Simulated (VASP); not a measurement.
# Sr (a cell with a defect) in VASP: single point with PBE

Aim: the single point of Sr (a cell with a defect) with PBE.

Program: VASP 6.6.1. These are calculated values, not measurements. Logs are shortened: lines on timing, memory, paths and dates and some standing lists are left out, and cuts for length are marked.

## (1) The cell of the first run

The cell holds a defect, 23 atoms: a = 11.636 Å, b = 11.636 Å, c = 11.636 Å, α = 80.41°, β = 70.53°, γ = 60.00°.

## (2) Single point, PBE (atoms taken out, then relaxed in part)

INCAR

```
SYSTEM = Sr
ALGO = Normal
EDIFF = 1E-6
ENCUT = 520
GGA = PE
ISIF = 2
ISMEAR = 0
KPAR = 4
LASPH = .TRUE.
LCHARG = .TRUE.
LREAL = Auto
LVHAR = .TRUE.
LWAVE = .FALSE.
NBANDS = 132
NELM = 100
PREC = Accurate
SIGMA = 0.1
```

KPOINTS

```
k-points
0
G
  4 4 2
  0 0 0
```

POSCAR

```
Sr
1.0
   -4.7504508754      9.5009017507     -4.7504508754
   -9.5009017507      4.7504508754      4.7504508754
    4.7504508754      9.5009017507      4.7504508754
Sr
23
Direct
    0.3554619445      0.3094428977      0.0071590167
    0.8125000000      0.0000000000      0.0625000000
    0.2812225339      0.0000000000      0.2514332939
    0.6649048422      0.6905571023      0.0071590167
    0.9600951578      0.3094428977      0.1178409833
    0.2695380555      0.6905571023      0.1178409833
    0.5655788897      0.3461049400      0.2536483369
    0.8912559914      0.0000000000      0.3757956448
    0.1983864100      0.3422657400      0.3822812019
    0.5115405477      0.0000000000      0.4798930383
    0.1134594523      0.0000000000      0.6451069617
    0.9116838296      0.6538950600      0.2536483369
    0.5406521500      0.6577342600      0.3822812019
    0.8343498060      0.3336532753      0.4995822564
    0.1680030813      0.6663467247      0.4995822564
    0.4569969187      0.3336532753      0.6254177436
    0.7337440086      0.0000000000      0.7492043552
    0.0843478500      0.3422657400      0.7427187981
    0.3437774661      0.0000000000      0.8735667061
    0.7906501940      0.6663467247      0.6254177436
    0.4266135900      0.6577342600      0.7427187981
    0.7133161704      0.3461049400      0.8713516631
    0.0594211103      0.6538950600      0.8713516631
```

Potentials or basis: VASP PAW PBE potentials, release 64 (Sr_sv).

Started as:

```sh
$ cat potpaw_PBE.64/Sr_sv/POTCAR > POTCAR
$ mpirun -np 4 vasp_std > vasp.out
```

OUTCAR:

```text
SYSTEM = Sr
   EDIFF = 1E-6
   ENCUT = 520
   GGA = PE
   ISIF = 2
   ISMEAR = 0
   LASPH = .TRUE.
   LREAL = Auto
   NELM = 100
   PREC = Accurate

 ion  position               nearest neighbor table
   1  0.355  0.309  0.007-   9 4.13  22 4.15  16 4.20  19 4.23  23 4.26   5 4.34   6 4.35   3 4.46
                            17 4.51   7 4.53   2 4.90  21 4.91  12 4.92  18 4.94
   2  0.812  0.000  0.062-   8 4.04  17 4.04   7 4.07  23 4.07  22 4.07  12 4.07   1 4.90   6 4.90
                             5 4.90   4 4.90  10 4.95  11 4.95
   3  0.281  0.000  0.251-  13 4.04   9 4.04  19 4.21   5 4.23   6 4.23   8 4.28  11 4.34  10 4.36
                             1 4.46   4 4.46  15 4.90  14 4.90
   4  0.665  0.691  0.007-  13 4.13  23 4.15  20 4.20  19 4.23  22 4.26   6 4.34   5 4.35   3 4.46
                            17 4.51  12 4.53   2 4.90  18 4.91   7 4.92  21 4.94
   5  0.960  0.309  0.118-  18 4.13   7 4.15  14 4.20   3 4.23  12 4.26   1 4.34   4 4.35  19 4.46
                             8 4.51  22 4.53   2 4.90  13 4.91  23 4.92   9 4.94
   6  0.270  0.691  0.118-  21 4.13  12 4.15  15 4.20   3 4.23   7 4.26   4 4.34   1 4.35  19 4.46
                             8 4.51  23 4.53   2 4.90   9 4.91  22 4.92  13 4.94
   7  0.566  0.346  0.254-  13 3.99   9 4.05   2 4.07  16 4.08   5 4.15  22 4.20   6 4.26   8 4.36
                             1 4.53  15 4.58  10 4.63  14 4.83   4 4.92
   8  0.891  0.000  0.376-  15 4.03  14 4.03   2 4.04  17 4.11  10 4.17   3 4.28   7 4.36  12 4.36
                             5 4.51   6 4.51  11 4.68  20 4.84  16 4.84
   9  0.198  0.342  0.382-  18 3.95  12 3.99  15 4.03   3 4.04  14 4.04   7 4.05   1 4.13  10 4.14
[... 15 lines left out ...]
  17  0.734  0.000  0.749-  16 4.03  20 4.03   2 4.04   8 4.11  11 4.17  19 4.28  23 4.36  22 4.36
                             4 4.51   1 4.51  10 4.68  14 4.84  15 4.84
  18  0.084  0.342  0.743-   9 3.95  23 3.99  20 4.03  19 4.04  16 4.04  22 4.05   5 4.13  11 4.14
                            15 4.63  14 4.73  10 4.90   4 4.91   1 4.94
  19  0.344  0.000  0.874-  18 4.04  21 4.04   3 4.21   4 4.23   1 4.23  17 4.28  10 4.34  11 4.36
                             6 4.46   5 4.46  16 4.90  20 4.90
  20  0.791  0.666  0.625-  17 4.03  18 4.03  21 4.04  12 4.08  14 4.10  15 4.14  10 4.17   4 4.20
                            22 4.58   9 4.63  13 4.73  23 4.83   8 4.84  19 4.90
  21  0.427  0.658  0.743-  13 3.95  22 3.99  16 4.03  19 4.04  20 4.04  23 4.05   6 4.13  11 4.14
                            14 4.63  15 4.73  10 4.90   1 4.91   4 4.94
  22  0.713  0.346  0.871-  21 3.99  18 4.05   2 4.07  14 4.08   1 4.15   7 4.20   4 4.26  17 4.36
                             5 4.53  20 4.58  11 4.63  16 4.83   6 4.92
  23  0.059  0.654  0.871-  18 3.99  21 4.05   2 4.07  15 4.08   4 4.15  12 4.20   1 4.26  17 4.36
                             6 4.53  16 4.58  11 4.63  20 4.83   5 4.92

  LATTYP: Found a base centered monoclinic cell.
 ALAT       =    11.6361806928
 B/A-ratio  =     1.7320508076
 C/A-ratio  =     1.0000000000
 COS(beta)  =    -0.3333333333

  Lattice vectors:

 A1 = (  -4.7504508753,  -4.7504508753,   9.5009017508)
 A2 = (   9.5009017507,  -4.7504508754,  -4.7504508754)
 A3 = (   4.7504508754,   9.5009017507,   4.7504508754)

Analysis of symmetry for initial positions (statically):
=====================================================================
 Subroutine PRICEL returns:
 Original cell was already a primitive cell.

 Routine SETGRP: Setting up the symmetry group for a
 base centered monoclinic supercell.

 Subroutine GETGRP returns: Found  4 space group operations
 (whereof  2 operations were pure point group operations)
 out of a pool of  4 trial point group operations.

The static configuration has the point symmetry C_1h.
 The point group associated with its full space group is C_2h.

Analysis of symmetry for dynamics (positions and initial velocities):
=====================================================================
 Subroutine PRICEL returns:
 Original cell was already a primitive cell.

 Routine SETGRP: Setting up the symmetry group for a
 base centered monoclinic supercell.

 Subroutine GETGRP returns: Found  4 space group operations
 (whereof  2 operations were pure point group operations)
 out of a pool of  4 trial point group operations.

The dynamic configuration has the point symmetry C_1h.
 The point group associated with its full space group is C_2h.

 Subroutine INISYM returns: Found  4 space group operations
 (whereof  2 operations are pure point group operations),
 and found     1 'primitive' translations

----------------------------------------------------------------------------------------

                                     Primitive cell

  volume of cell :    1286.4288

  direct lattice vectors                    reciprocal lattice vectors
    -4.750450875  9.500901751 -4.750450875    -0.017542195  0.052626584 -0.087710973
    -9.500901751  4.750450875  4.750450875    -0.070168778  0.000000000  0.070168778
     4.750450875  9.500901751  4.750450875     0.052626584  0.052626584  0.052626584

  length of vectors
    11.636180693 11.636180693 11.636180693     0.103781022  0.099233638  0.091151917

  position of ions in fractional coordinates (direct lattice)
     0.355461945  0.309442898  0.007159017
     0.812500000  0.000000000  0.062500000
     0.281222534  0.000000000  0.251433294
     0.664904842  0.690557102  0.007159017
     0.960095158  0.309442898  0.117840983
     0.269538055  0.690557102  0.117840983
[... 15 lines left out ...]
     0.713316170  0.346104940  0.871351663
     0.059421110  0.653895060  0.871351663

  ion indices of the primitive-cell ions
   primitive index   ion index
                 1           1
                 2           2
                 3           3
                 4           4
                 5           5
                 6           6
[... 15 lines left out ...]
                22          22
                23          23

----------------------------------------------------------------------------------------

 KPOINTS: k-points

Automatic generation of k-mesh.
 Grid dimensions read from file:
 generate k-points for:    4    4    2

 Generating k-lattice:

  Cartesian coordinates                     Fractional coordinates (reciprocal lattice)
    -0.004385549  0.013156646 -0.021927743     0.250000000 -0.000000000 -0.000000000
    -0.017542195  0.000000000  0.017542195     0.000000000  0.250000000  0.000000000
     0.026313292  0.026313292  0.026313292    -0.000000000  0.000000000  0.500000000

  Length of vectors
     0.025945256  0.024808409  0.045575958

  Shift w.r.t. Gamma in fractional coordinates (k-lattice)
     0.000000000  0.000000000  0.000000000

 Subroutine IBZKPT returns following result:
 ===========================================

 Found     14 irreducible k-points:

 Following reciprocal coordinates:
            Coordinates               Weight
  0.000000  0.000000  0.000000      1.000000
  0.250000  0.000000  0.000000      4.000000
  0.500000  0.000000  0.000000      2.000000
  0.000000  0.250000  0.000000      2.000000
  0.500000  0.250000  0.000000      2.000000
 -0.250000  0.250000 -0.000000      4.000000
  0.000000  0.500000  0.000000      1.000000
  0.000000 -0.000000  0.500000      1.000000
  0.250000 -0.000000  0.500000      4.000000
  0.500000  0.000000  0.500000      2.000000
  0.000000  0.250000  0.500000      2.000000
  0.500000  0.250000  0.500000      2.000000
 -0.250000  0.250000  0.500000      4.000000
  0.000000  0.500000  0.500000      1.000000
   k-points           NKPTS =     14   k-points in BZ     NKDIM =     14   number of bands    NBANDS=    132
   number of dos      NEDOS =    301   number of ions     NIONS =     23
   total plane-waves  NPLWV = 729000
   dimension x,y,z NGX =    90 NGY =   90 NGZ =   90
   dimension x,y,z NGXF=   180 NGYF=  180 NGZF=  180
   ions per type =              23
   NGX,Y,Z   is equivalent  to a cutoff of  12.86, 12.86, 12.86 a.u.
   NGXF,Y,Z  is equivalent  to a cutoff of  25.72, 25.72, 25.72 a.u.
 SYSTEM =  Sr
   PREC   = accura    normal or accurate (medium, high low for compatibility)
   ISTART =      0    job   : 0-new  1-cont  2-samecut
   ICHARG =      2    charge: 1-file 2-atom 10-const
   ISPIN  =      1    spin polarized calculation?
   LNONCOLLINEAR =      F non collinear calculations
   LSORBIT =      F    spin-orbit coupling
   LASPH  =      T    aspherical Exc in radial PAW
   ENCUT  =  520.0 eV  38.22 Ry    6.18 a.u.  21.64 21.64 21.64*2*pi/ulx,y,z
   NELM   =    100;   NELMIN=  2; NELMDL= -5     # of ELM steps
   EDIFF  = 0.1E-05   stopping-criterion for ELM
   LREAL  =      T    real-space projection
   EDIFFG = 0.1E-04   stopping-criterion for IOM
   NSW    =      0    number of steps for IOM
   IBRION =     -1    ionic relax: 0-MD 1-quasi-New 2-CG
   NFREE  =      0    steps in history (QN), initial steepest desc. (CG)
   ISIF   =      2    stress and relaxation
   ISYM   =      2    0-nonsym 1-usesym 2-fastsym
   POTIM  = 0.5000    time-step for ionic-motion
   TEBEG  =    0.0;   TEEND  =   0.0 temperature during run
   PSTRESS=    0.0 pullay stress
   NELECT =     230.0000    total number of electrons
   NUPDOWN=      -1.0000    fix difference up-down
   EMIN   =  10.00;   EMAX   =-10.00  energy-range for DOS
   EFERMI =   0.00;   METHOD = LEGACY
   ISMEAR =     0;   SIGMA  =   0.10  broadening in eV -4-tet -1-fermi 0-gaus
   EFERMI_NEDOS =   21; number of points for ismear=-14 and -15
   IALGO  =     38    algorithm
   IMIX   =      4    mixing-type and parameters
     AMIX     =   0.40;   BMIX     =  1.00
     AMIX_MAG =   1.60;   BMIX_MAG =  1.00
  volume/ion in A,a.u.               =      55.93       377.45
  Fermi-wavevector in a.u.,A,eV,Ry     =   0.922265  1.742827 11.572734  0.850572
  Thomas-Fermi vector in A             =   2.047772
   LORBIT       =      0    0 simple, 1 ext, 2 COOP (PROOUT), +10 PAW based schemes
   GGA     = PE    functional components
   LHFCALC =     F    Hartree Fock is set to
   AEXX    =    0.0000 exact exchange contribution
   IVDW    =     0    specifies the selected vdW correction
   LEPSILON=     F    determine dielectric tensor
   LRPA    =     F    only Hartree local field effects (RPA)
 non-spin polarized calculation
 Gauss-broadening in eV      SIGMA  =   0.10
  energy-cutoff  :      520.00
  volume of cell :     1286.43
 maximum number of plane-waves:     34672
 NGX is ok and might be reduce to    90

 number of electron     230.0000001 magnetization

 Free energy of the ion-electron system (eV)
  ---------------------------------------------------
  ext. energy  EPLUGINS =         0.00000000
  ---------------------------------------------------
  free energy    TOTEN  =       -36.62579267 eV

  energy without entropy =      -36.50060658  energy(sigma->0) =      -36.56319962

 E-fermi :   1.5294     XC(G=0):  -7.2867

 val. band max:        1.5140155300   @ k =   0.2500   0.0000   0.0000
 cond. band min:       1.5504864347   @ k =   0.2500   0.0000   0.0000
 fundamental gap:      0.0364709047
 Fermi energy:         1.5294095374

 k-point     1 :       0.0000    0.0000    0.0000
  band No.  band energies     occupation
      1     -35.3539      2.00000
      2     -35.2403      2.00000
      3     -35.2374      2.00000
      4     -35.1876      2.00000
      5     -35.1859      2.00000
      6     -35.1858      2.00000
[... 1809 lines left out ...]
    126       1.9625      0.00000
    127       1.9752      0.00000
 [bands above 127 left out]

------------------------ aborting loop because EDIFF is reached ----------------------------------------

  FORCE on cell =-STRESS in cart. coord.  units (eV):
  Direction    XX          YY          ZZ          XY          YZ          ZX
  --------------------------------------------------------------------------------------
  -------------------------------------------------------------------------------------
  Total       -0.4367750     -0.5009267     -0.4367750      0.6748744      0.6748744     -1.2479302
  in kB       -0.5439796     -0.6238771     -0.5439796      0.8405196      0.8405195     -1.5542295
  external PRESSURE =      -0.5706121 kB  Pullay stress =       0.0000000 kB

 VOLUME and BASIS-vectors are now :
 -----------------------------------------------------------------------------
  energy-cutoff  :      520.00
  volume of cell :     1286.43
      direct lattice vectors                 reciprocal lattice vectors
    -4.750450875  9.500901751 -4.750450875    -0.017542195  0.052626584 -0.087710973
    -9.500901751  4.750450875  4.750450875    -0.070168778  0.000000000  0.070168778
     4.750450875  9.500901751  4.750450875     0.052626584  0.052626584  0.052626584

 POSITION                                       TOTAL-FORCE (eV/Angst)
 -----------------------------------------------------------------------------------
     -4.59458      4.91522     -0.18460         0.002213      0.001277      0.003084
     -3.56284      8.31329     -3.56284         0.000000     -0.000000     -0.000000
     -0.14151      5.06071     -0.14151         0.001036      0.009583      0.001036
     -9.68550      9.66567      0.15587         0.003084      0.001277      0.002213
     -6.94107     11.71136     -2.53109        -0.003084     -0.001277     -0.002213
     -7.28154      6.96091      2.55983        -0.002213     -0.001277     -0.003084
[... 15 lines left out ...]
     -2.53757     16.69993      2.39489        -0.001635     -0.002354     -0.001097
     -2.35556     11.94948      6.96333        -0.001097     -0.002354     -0.001635
 -----------------------------------------------------------------------------------
    total drift:                                0.000002      0.000001      0.000002

  FREE ENERGIE OF THE ION-ELECTRON SYSTEM (eV)
  ---------------------------------------------------
  free  energy   TOTEN  =       -36.6257926688 eV

  energy  without entropy=      -36.5006065775  energy(sigma->0) =      -36.56319962
```

Run time: 28 min. Hardware: 4 MPI ranks of Intel Xeon Platinum 8488C (Sapphire Rapids), shared host; peak memory 2.2 GiB.

What came out:

| Property | Result |
| --- | --- |
| Free energy | -36.6258 eV |
| Pressure | -0.1 GPa |
| Largest force | 0.010 eV/Å |
| Band gap on the k mesh | zero (bands 115 and 116 overlap by 0.35 eV) |

Forces on the atoms (eV/Å):
```
Sr   0.002  0.001  0.003
Sr   0.000  0.000  0.000
Sr   0.001  0.010  0.001
Sr   0.003  0.001  0.002
Sr  -0.003 -0.001 -0.002
Sr  -0.002 -0.001 -0.003
Sr   0.001  0.002  0.002
Sr  -0.003 -0.004 -0.003
Sr   0.001 -0.002  0.001
Sr   0.004 -0.006  0.004
Sr  -0.004  0.006 -0.004
Sr   0.002  0.002  0.001
Sr   0.001 -0.002  0.001
Sr  -0.002  0.002  0.001
Sr   0.001  0.002 -0.002
Sr  -0.001 -0.002  0.002
Sr   0.003  0.004  0.003
Sr  -0.001  0.002 -0.001
Sr  -0.001 -0.010 -0.001
Sr   0.002 -0.002 -0.001
Sr  -0.001  0.002 -0.001
Sr  -0.002 -0.002 -0.001
Sr  -0.001 -0.002 -0.002
```

Levels at points of the mesh, in eV from the Fermi level:
| k point | band 111 | band 112 | band 113 | band 114 | band 115 | band 116 | band 117 | band 118 |
| --- | --- | --- | --- | --- | --- | --- | --- | --- |
| (0.00, 0.00, 0.00) | -0.36 | -0.09 | -0.04 | 0.05 | 0.13 | 0.14 | 0.15 | 0.27 |
| (0.50, 0.00, 0.00) | -0.54 | -0.32 | -0.31 | -0.28 | -0.10 | -0.08 | 0.09 | 0.11 |
| (0.00, 0.50, 0.00) | -0.46 | -0.36 | -0.10 | -0.05 | 0.12 | 0.16 | 0.19 | 0.20 |
| (0.00, 0.00, 0.50) | -0.55 | -0.53 | -0.07 | -0.06 | 0.13 | 0.15 | 0.17 | 0.18 |
| (0.50, 0.00, 0.50) | -0.37 | -0.30 | -0.24 | -0.15 | 0.06 | 0.11 | 0.17 | 0.18 |
| (0.00, 0.50, 0.50) | -0.52 | -0.51 | -0.48 | -0.41 | -0.26 | -0.23 | 0.16 | 0.19 |

Caveat: the cell differs from its parent crystal (atoms taken out, then relaxed in part).

The gap in the log of VASP goes by the Fermi energy; the results here count the filled bands.